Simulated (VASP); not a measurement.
# Al5Ga3As8 (P1) in VASP: notebook

Al5Ga3As8 is run at these levels: PBEsol; tasks: relaxation of volume and atoms at fixed shape, single point.

All numbers are computed with VASP 6.6.1; they aren't measurements. Logs are shortened: lines on timing, memory, paths and dates and some standing lists are left out, and cuts for length are marked.

## (1) The cell of the first run

The typed cell holds 64 atoms: a = 11.337 Å, b = 11.337 Å, c = 11.337 Å, α = 90.00°, β = 90.00°, γ = 90.00°.

## (2) Relaxation of volume and atoms at fixed shape, PBEsol

INCAR reads:

```
PREC     = Accurate       # precision mode
ENCUT    = 500            # plane-wave cutoff, eV
EDIFF    = 1E-7           # SCF threshold, eV
ISMEAR   = -1             # smearing method
SIGMA    = 0.05           # smearing width, eV
LREAL    = Auto         
LASPH    = True           # aspherical terms in the spheres
NELM     = 120            # most SCF steps
ALGO     = Normal         # electronic algorithm
ISIF     = 8              # what is computed and relaxed
LWAVE    = False          # write WAVECAR
LCHARG   = False          # write CHGCAR
GGA      = PS             # functional
IBRION   = 2              # ionic algorithm
NSW      = 100            # ionic steps
EDIFFG   = -0.03          # ionic threshold
ISYM     = -1           
GGA_COMPAT= False        
NELMIN   = 4
```

KPOINTS reads:

```
explicit points
1
Reciprocal
  0.25000000   0.25000000   0.25000000 1
```

POSCAR reads:

```
Al5Ga3As8
1.0
   11.3374820000      0.0000000000      0.0000000000
    0.0000000000     11.3374820000      0.0000000000
    0.0000000000      0.0000000000     11.3374820000
Al Ga As
20 12 32
Direct
    0.0026070000      0.0011120000      0.0010740000
    0.0001210000      0.4990450000      0.9983590000
    0.5008860000      0.9994820000      0.9981660000
    0.5026820000      0.9998900000      0.5014590000
    0.4958720000      0.5023700000      0.0016020000
    0.2524470000      0.2501260000      0.0012030000
    0.2515480000      0.7496840000      0.0030850000
    0.2520950000      0.7499360000      0.5019110000
    0.7523500000      0.2529320000      0.0011030000
    0.7496040000      0.7496200000      0.9982320000
    0.2485480000      0.9990610000      0.2510380000
    0.2484070000      0.0007670000      0.7497350000
    0.2483110000      0.5007760000      0.7496930000
    0.7504650000      0.9985370000      0.7508790000
    0.7439790000      0.5015960000      0.7471720000
    0.9988200000      0.2480000000      0.7479560000
    0.0008590000      0.7509080000      0.7477700000
    0.4994110000      0.2522930000      0.2503680000
    0.4977170000      0.2533800000      0.7502740000
    0.5021370000      0.7494640000      0.7498590000
    0.0032620000      0.9979490000      0.5016470000
    0.9997760000      0.5019900000      0.5008700000
    0.4997130000      0.4976840000      0.5006870000
    0.2499600000      0.2512520000      0.5001950000
    0.7496720000      0.2502520000      0.5021720000
    0.7486460000      0.7504120000      0.5034360000
    0.2495080000      0.5024230000      0.2480910000
    0.7524500000      0.9986650000      0.2496730000
    0.7494960000      0.5010780000      0.2504820000
    0.9962470000      0.2514440000      0.2487460000
    0.0006040000      0.7501420000      0.2505690000
    0.4977460000      0.7511930000      0.2491230000
    0.1232870000      0.1250300000      0.1238100000
    0.1227710000      0.1260600000      0.6257170000
    0.1265630000      0.6244000000      0.1257770000
    0.1247350000      0.6225220000      0.6259860000
    0.6261350000      0.1243430000      0.1217020000
    0.6275130000      0.1239550000      0.6255330000
    0.6272070000      0.6239150000      0.1255890000
    0.6243230000      0.6257760000      0.6258510000
    0.3742730000      0.3721060000      0.1260050000
    0.3733880000      0.3749960000      0.6237370000
    0.3737920000      0.8757410000      0.1259340000
    0.3716980000      0.8766200000      0.6247910000
    0.8788080000      0.3731220000      0.1245450000
    0.8758160000      0.3732940000      0.6252220000
    0.8758740000      0.8753020000      0.1246120000
    0.8788320000      0.8742820000      0.6253020000
    0.3730520000      0.1247790000      0.3744400000
    0.3736050000      0.1210980000      0.8763400000
    0.3746460000      0.6234670000      0.3756400000
    0.3740190000      0.6249290000      0.8742910000
    0.8799280000      0.1237110000      0.3760030000
    0.8745500000      0.1239720000      0.8727460000
    0.8771210000      0.6245750000      0.3748150000
    0.8779180000      0.6249010000      0.8764100000
    0.1244460000      0.3762810000      0.3699360000
    0.1264290000      0.3748950000      0.8774260000
    0.1257750000      0.8790830000      0.3727750000
    0.1273010000      0.8773130000      0.8764690000
    0.6249890000      0.3755540000      0.3763370000
    0.6245420000      0.3757790000      0.8707320000
    0.6289920000      0.8752150000      0.3748390000
    0.6293910000      0.8741520000      0.8732300000
```

Potentials or basis: VASP PAW PBE potentials, release 64 (Al, Ga_d, As).

On the command line:

```sh
$ cat potpaw_PBE.64/Al/POTCAR potpaw_PBE.64/Ga_d/POTCAR potpaw_PBE.64/As/POTCAR > POTCAR
$ mpirun -np 1 vasp_std > vasp.out
```

OUTCAR:

```text
PREC = Accurate
   ENCUT = 500
   EDIFF = 1E-7
   ISMEAR = -1
   LREAL = Auto
   LASPH = True
   NELM = 120
   ISIF = 8
   GGA = PS
   IBRION = 2
   NSW = 100
   EDIFFG = -0.03
   ISYM = -1
   NELMIN = 4

 ion  position               nearest neighbor table
   1  0.003  0.001  0.001-  33 2.40  60 2.44  47 2.46  54 2.48
   2  0.000  0.499  0.998-  56 2.42  58 2.43  45 2.44  35 2.48
   3  0.501  0.999  0.998-  50 2.43  37 2.45  43 2.48  64 2.48
   4  0.503  1.000  0.501-  38 2.44  63 2.47  44 2.47  49 2.50
   5  0.496  0.502  0.002-  52 2.43  41 2.46  39 2.47  62 2.53
   6  0.252  0.250  0.001-  41 2.41  58 2.45  50 2.46  33 2.47
[... 56 lines left out ...]
  63  0.629  0.875  0.375-  28 2.44  26 2.44   4 2.47  32 2.49
  64  0.629  0.874  0.873-  14 2.41  10 2.42  20 2.46   3 2.48

IMPORTANT INFORMATION: All symmetrisations will be switched off!
NOSYMM: (Re-)initialisation of all symmetry stuff for point group C_1.

----------------------------------------------------------------------------------------

                                     Primitive cell

  volume of cell :    1457.3029

  direct lattice vectors                    reciprocal lattice vectors
    11.337482000  0.000000000  0.000000000     0.088203007  0.000000000  0.000000000
     0.000000000 11.337482000  0.000000000     0.000000000  0.088203007  0.000000000
     0.000000000  0.000000000 11.337482000     0.000000000  0.000000000  0.088203007

  length of vectors
    11.337482000 11.337482000 11.337482000     0.088203007  0.088203007  0.088203007

  position of ions in fractional coordinates (direct lattice)
     0.002607000  0.001112000  0.001074000
     0.000121000  0.499045000  0.998359000
     0.500886000  0.999482000  0.998166000
     0.502682000  0.999890000  0.501459000
     0.495872000  0.502370000  0.001602000
     0.252447000  0.250126000  0.001203000
[... 56 lines left out ...]
     0.628992000  0.875215000  0.374839000
     0.629391000  0.874152000  0.873230000

  ion indices of the primitive-cell ions
   primitive index   ion index
                 1           1
                 2           2
                 3           3
                 4           4
                 5           5
                 6           6
[... 56 lines left out ...]
                63          63
                64          64

----------------------------------------------------------------------------------------

 KPOINTS: explicit points

Read explicit list of k-points.

 Found      1 k-points:

 Following reciprocal coordinates:
            Coordinates               Weight
  0.250000  0.250000  0.250000      1.000000
   k-points           NKPTS =      1   k-points in BZ     NKDIM =      1   number of bands    NBANDS=    225
   number of dos      NEDOS =    301   number of ions     NIONS =     64
   total plane-waves  NPLWV = 592704
   dimension x,y,z NGX =    84 NGY =   84 NGZ =   84
   dimension x,y,z NGXF=   168 NGYF=  168 NGZF=  168
   ions per type =              20  12  32
   NGX,Y,Z   is equivalent  to a cutoff of  12.32, 12.32, 12.32 a.u.
   NGXF,Y,Z  is equivalent  to a cutoff of  24.63, 24.63, 24.63 a.u.
 SYSTEM =  unknown system
   PREC   = accura    normal or accurate (medium, high low for compatibility)
   ISTART =      0    job   : 0-new  1-cont  2-samecut
   ICHARG =      2    charge: 1-file 2-atom 10-const
   ISPIN  =      1    spin polarized calculation?
   LNONCOLLINEAR =      F non collinear calculations
   LSORBIT =      F    spin-orbit coupling
   LASPH  =      T    aspherical Exc in radial PAW
   ENCUT  =  500.0 eV  36.75 Ry    6.06 a.u.  20.67 20.67 20.67*2*pi/ulx,y,z
   NELM   =    120;   NELMIN=  4; NELMDL= -5     # of ELM steps
   EDIFF  = 0.1E-06   stopping-criterion for ELM
   LREAL  =      T    real-space projection
   EDIFFG = -.3E-01   stopping-criterion for IOM
   NSW    =    100    number of steps for IOM
   IBRION =      2    ionic relax: 0-MD 1-quasi-New 2-CG
   NFREE  =      1    steps in history (QN), initial steepest desc. (CG)
   ISIF   =      8    stress and relaxation
[... 41 lines left out ...]

  energy without entropy =     -309.75853260  energy(sigma->0) =     -309.75853266

------------------------ aborting loop because EDIFF is reached ----------------------------------------

  FORCE on cell =-STRESS in cart. coord.  units (eV):
  Direction    XX          YY          ZZ          XY          YZ          ZX
  --------------------------------------------------------------------------------------
  -------------------------------------------------------------------------------------
  Total        3.0839538      3.2863909      3.0325098     -5.2400874     -8.3338551     -4.1741300
  in kB        3.3905379      3.6130999      3.3339798     -5.7610187     -9.1623462     -4.5890916
  external PRESSURE =       3.4458725 kB  Pullay stress =       0.0000000 kB
[... 275 lines left out ...]
  FREE ENERGIE OF THE ION-ELECTRON SYSTEM (eV)
  ---------------------------------------------------
  free  energy   TOTEN  =      -310.1727146037 eV

  energy  without entropy=     -310.1727145000  energy(sigma->0) =     -310.17271455

 E-fermi :   4.4724     XC(G=0):  -9.3831

 val. band max:        3.5645066989   @ k =   0.2500   0.2500   0.2500
 cond. band min:       5.3759466255   @ k =   0.2500   0.2500   0.2500
 fundamental gap:      1.8114399266
 Fermi energy:         4.4724400776

 k-point     1 :       0.2500    0.2500    0.2500
  band No.  band energies     occupation
      1     -10.8549      2.00000
      2     -10.8472      2.00000
      3     -10.8398      2.00000
      4     -10.8220      2.00000
      5     -10.8172      2.00000
      6     -10.8150      2.00000
[... 192 lines left out ...]
    199       6.2013      0.00000
    200       6.2766      0.00000
 [bands above 200 left out]

[... ionic steps 4 to 7 ...]

--------------------------------------- Ionic step        8  -------------------------------------------

 number of electron     376.0000243 magnetization

------------------------ aborting loop because EDIFF is reached ----------------------------------------

  FORCE on cell =-STRESS in cart. coord.  units (eV):
  Direction    XX          YY          ZZ          XY          YZ          ZX
  --------------------------------------------------------------------------------------
  -------------------------------------------------------------------------------------
  Total       -0.1344813     -0.1206701     -0.2721353     -6.2011710     -6.3251235     -6.2487799
  in kB       -0.1472500     -0.1321275     -0.2979741     -6.7899620     -6.9256836     -6.8420913
  external PRESSURE =      -0.1924505 kB  Pullay stress =       0.0000000 kB
[... 181 lines left out ...]
  energy  without entropy=     -310.2137293918  energy(sigma->0) =     -310.21372944

--------------------------------------- Ionic step       10  -------------------------------------------

 number of electron     376.0000251 magnetization

 Free energy of the ion-electron system (eV)
  ---------------------------------------------------
  ext. energy  EPLUGINS =         0.00000000
  ---------------------------------------------------
  free energy    TOTEN  =      -310.21562254 eV

  energy without entropy =     -310.21562245  energy(sigma->0) =     -310.21562250

 E-fermi :   4.4530     XC(G=0):  -9.3739

 val. band max:        3.5452807040   @ k =   0.2500   0.2500   0.2500
 cond. band min:       5.3524082726   @ k =   0.2500   0.2500   0.2500
 fundamental gap:      1.8071275686
 Fermi energy:         4.4529916352

 k-point     1 :       0.2500    0.2500    0.2500
  band No.  band energies     occupation
      1     -10.8692      2.00000
      2     -10.8622      2.00000
      3     -10.8576      2.00000
      4     -10.8410      2.00000
      5     -10.8353      2.00000
      6     -10.8318      2.00000
[... 192 lines left out ...]
    199       6.1769      0.00000
    200       6.2582      0.00000
 [bands above 200 left out]

------------------------ aborting loop because EDIFF is reached ----------------------------------------

  FORCE on cell =-STRESS in cart. coord.  units (eV):
  Direction    XX          YY          ZZ          XY          YZ          ZX
  --------------------------------------------------------------------------------------
  -------------------------------------------------------------------------------------
  Total        0.1576114      0.1691547      0.0457895     -6.1978859     -6.2870230     -6.3297437
  in kB        0.1726577      0.1853030      0.0501608     -6.7895638     -6.8872102     -6.9340093
  external PRESSURE =       0.1360405 kB  Pullay stress =       0.0000000 kB
[... 79 lines left out ...]
  FREE ENERGIE OF THE ION-ELECTRON SYSTEM (eV)
  ---------------------------------------------------
  free  energy   TOTEN  =      -310.2156225448 eV

  energy  without entropy=     -310.2156224511  energy(sigma->0) =     -310.21562250

 reached required accuracy - stopping structural energy minimisation
```

It took 1.5 h on 1 thread of Intel Xeon Platinum 8275CL at 3.00GHz (Skylake/Cascade Lake), shared host; peak memory 1.4 GiB.

Results:

| Property | Result |
| --- | --- |
| Free energy | -310.2156 eV |
| Relaxed volume | 22.85 Å³/atom |
| Relaxed cell | a = 11.351 Å, b = 11.351 Å, c = 11.351 Å, α = 90.00°, β = 90.00°, γ = 90.00° |
| Space group after relaxing (to 0.1 Å) | P1 (No. 1) |
| Energy gained by relaxing | 7.1 meV/atom |
| Ionic steps | 10 |
| Pressure after relaxing | 0.0 GPa |
| Largest force after relaxing | 0.028 eV/Å |
| Band gap on the k mesh | 1.81 eV |

Forces in eV/Å, atoms in the order of the input:
```
Al   0.001  0.000  0.000
Al  -0.004  0.005  0.001
Al  -0.019 -0.006 -0.011
Al  -0.012  0.000  0.000
Al  -0.003 -0.003 -0.008
Al  -0.008  0.002 -0.005
Al  -0.008 -0.007 -0.013
Al  -0.004 -0.001 -0.007
Al   0.002 -0.012 -0.005
Al  -0.014  0.013 -0.007
Al  -0.013 -0.007 -0.001
Al   0.010 -0.008  0.011
Al   0.011  0.008  0.004
Al  -0.010 -0.003  0.004
Al   0.010  0.013  0.004
Al   0.013  0.001  0.005
Al  -0.010  0.013  0.003
Al  -0.011  0.008 -0.001
Al   0.005 -0.008 -0.003
Al   0.009 -0.006 -0.002
Ga  -0.015  0.015  0.003
Ga   0.008  0.003 -0.004
Ga   0.012  0.018  0.003
Ga  -0.001  0.004  0.007
Ga  -0.003  0.005 -0.012
Ga   0.005  0.001  0.001
Ga   0.007  0.002  0.005
Ga   0.000  0.000  0.013
Ga   0.003 -0.006  0.001
Ga   0.018  0.000  0.000
Ga   0.003 -0.006 -0.001
Ga   0.002 -0.011  0.005
As  -0.006 -0.003 -0.005
As  -0.002 -0.008  0.000
As   0.005 -0.001  0.003
As   0.003  0.003  0.003
As  -0.010  0.002  0.002
As   0.011  0.003  0.000
As   0.000 -0.005 -0.005
As   0.012 -0.002 -0.001
As  -0.022 -0.001 -0.010
As   0.025  0.013  0.002
As  -0.019 -0.010 -0.009
As   0.004 -0.008  0.013
As   0.010 -0.015  0.010
As   0.015 -0.008 -0.001
As   0.012 -0.001 -0.008
As  -0.001  0.012 -0.001
As  -0.015 -0.004 -0.008
As  -0.007  0.012  0.003
As  -0.001 -0.003  0.003
As   0.003  0.004 -0.002
As   0.011  0.006  0.000
As   0.010 -0.009 -0.003
As   0.002  0.009  0.003
As   0.000  0.002  0.003
As   0.005 -0.007  0.008
As  -0.009 -0.004  0.001
As  -0.008  0.007 -0.004
As  -0.009  0.003 -0.002
As  -0.010  0.003  0.001
As   0.009 -0.010  0.012
As  -0.002 -0.013  0.008
As   0.001  0.004 -0.001
```

Stress tensor (GPa, compression positive):
```
 0.02 -0.68 -0.69
-0.68  0.02 -0.69
-0.69 -0.69  0.01
```

Step by step:
| step | energy change (eV) | largest force (eV/Å) | pressure (GPa) | volume (Å³) |
| --- | --- | --- | --- | --- |
| 1 | 0.0000 | 0.9380 | 0.34 | 1457.30 |
| 2 | -0.4038 | 0.1997 | -0.24 | 1467.66 |
| 3 | -0.4142 | 0.1703 | -0.33 | 1469.63 |
| 4 | -0.4384 | 0.0939 | 0.14 | 1459.81 |
| 5 | -0.4385 | 0.0923 | 0.17 | 1459.30 |
| 6 | -0.4479 | 0.0590 | 0.05 | 1461.76 |
| 7 | -0.4498 | 0.0729 | -0.03 | 1463.41 |
| 8 | -0.4536 | 0.0443 | -0.02 | 1463.24 |
| 9 | -0.4552 | 0.0428 | -0.01 | 1463.04 |
| 10 | -0.4571 | 0.0282 | 0.01 | 1462.56 |

Final structure:
```
Al Ga As
1.0
    11.35109    0.00000    0.00000
     0.00000   11.35109    0.00000
     0.00000    0.00000   11.35109
Al Ga As
20 12 32
Cartesian
  11.3494 0.0019 0.0028
  0.0028 5.6685 0.0032
  5.6918 11.3425 0.0014
  5.6826 0.0048 5.6714
  5.6701 5.6768 0.0058
  2.8416 2.8333 0.0059
  2.8456 8.5167 0.0109
  2.8433 8.5079 5.6741
  8.5087 2.8425 11.3491
  8.5180 8.5009 0.0053
  2.8395 0.0054 2.8369
  2.8374 0.0062 8.5083
  2.8349 5.6716 8.5110
  8.5188 11.3507 8.5078
  8.5039 5.6800 8.5042
  11.3465 2.8403 8.5088
  0.0065 8.5105 8.5154
  5.6807 2.8330 2.8377
  5.6724 2.8372 8.5093
  5.6706 8.5166 8.5115
  0.0122 11.3500 5.6708
  11.3506 5.6774 5.6718
  5.6825 5.6685 5.6681
  2.8368 2.8476 5.6645
  8.5231 2.8394 5.6771
  8.5202 8.5178 5.6712
  2.8412 5.6820 2.8382
  8.5276 0.0002 2.8362
  8.5147 5.6802 2.8477
  11.3428 2.8439 2.8418
  0.0020 8.5165 2.8448
  5.6902 8.5153 2.8445
  1.4132 1.4232 1.4241
  1.4230 1.4310 7.0880
  1.4164 7.0954 1.4214
  1.4222 7.0940 7.0937
  7.1041 1.4150 1.4201
  7.0999 1.4224 7.0927
  7.0936 7.0894 1.4249
  7.0904 7.1037 7.0845
  4.2580 4.2557 1.4255
  4.2555 4.2586 7.0879
  4.2699 9.9340 1.4279
  4.2600 9.9402 7.0905
  9.9235 4.2599 1.4216
  9.9325 4.2650 7.0911
  9.9342 9.9253 1.4199
  9.9448 9.9339 7.0918
  4.2582 1.4226 4.2590
  4.2652 1.4138 9.9375
  4.2678 7.0919 4.2537
  4.2554 7.0958 9.9333
  9.9357 1.4158 4.2599
  9.9320 1.4225 9.9327
  9.9338 7.0950 4.2562
  9.9373 7.0885 9.9309
  1.4155 4.2632 4.2496
  1.4253 4.2511 9.9342
  1.4273 9.9307 4.2567
  1.4271 9.9374 9.9371
  7.1021 4.2486 4.2558
  7.0880 4.2641 9.9291
  7.1071 9.9384 4.2535
  7.1070 9.9243 9.9298
```

Caveat: the PAW data sets were made with another functional, which shifts forces and pressure a little; a shifted mesh leaves out Γ, where band edges can lie. A k mesh can miss the band edges.

[end of part 1 of 2]
